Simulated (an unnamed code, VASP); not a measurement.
**Two plane-wave programs on HfO2**

```
Hf O
1.0
     3.55802    0.00000    0.00000
     0.00000    3.55802    0.00000
     0.00000    0.00000    5.17186
Hf O
2 4
Direct
  0.00000 0.00000 0.00000
  0.50000 0.50000 0.50000
  0.00000 0.50000 0.19721
  0.50000 0.00000 0.30279
  0.50000 0.00000 0.80279
  0.00000 0.50000 0.69721
```

Alike in both runs: task single point; functional r2SCAN; k mesh 8 × 8 × 5; occupations fermi-dirac, width 0.05 eV; no spin polarisation.

|  | VASP | unnamed code |
| --- | --- | --- |
| version | VASP 6.6.1 | unnamed code |
| potentials or method | VASP PAW PBE potentials, release 64 (Hf_pv, O) | unnamed-code PAW |
| plane-wave cutoff (eV) | 520 | 500 |
| valence electrons in the cell | 44 | 76 |

|  | VASP | unnamed code | unnamed code less VASP |
| --- | --- | --- | --- |
| gap on the k mesh at the Fermi level (eV) | 5.30 | 5.32 | +0.019 |
| least direct gap on the mesh (eV) | 5.37 | 5.39 | +0.012 |
| pressure (GPa) | 0.4 | 4.1 | +3.69 |
| traceless stress, the component that is largest in VASP (GPa) | -0.26 | -0.40 | -0.148 |
| rms of the force components (eV/Å) | 0.001 | 0.030 | +0.0285 |

VASP's potentials were made for PBE, not for r2SCAN. Atom by atom the forces differ by 0.031 eV/Å (rms over components). VASP's potentials hold 44 valence electrons a cell and the unnamed code's 76, so a difference there can come from the potentials and not from the codes.

Neither program's run includes spin-orbit coupling. Noted on the unnamed code's run: odd divisions of the mesh miss points on the zone boundary, where band edges often lie, so the gap on the mesh can be too wide.

Time and hardware:

|  | VASP | unnamed code |
| --- | --- | --- |
| wall time | not given | 12 s |
| run on | 1 core | 1 thread |
| processor | AMD EPYC 9R45 (Zen 5) | Intel Xeon at 2.3 GHz |
| launch command | `mpirun -np 1 vasp_std > vasp.out` | `dft run input.yaml --threads 1 --pin off --max-ram 3584MiB --backend cpu --events-out ev --progress --plain --runs-dir out` |

Each run was timed once on a shared host, so it is rough. A run may also have computed things that aren't shown. The unnamed code was a development build. These times show the scale of the cost.
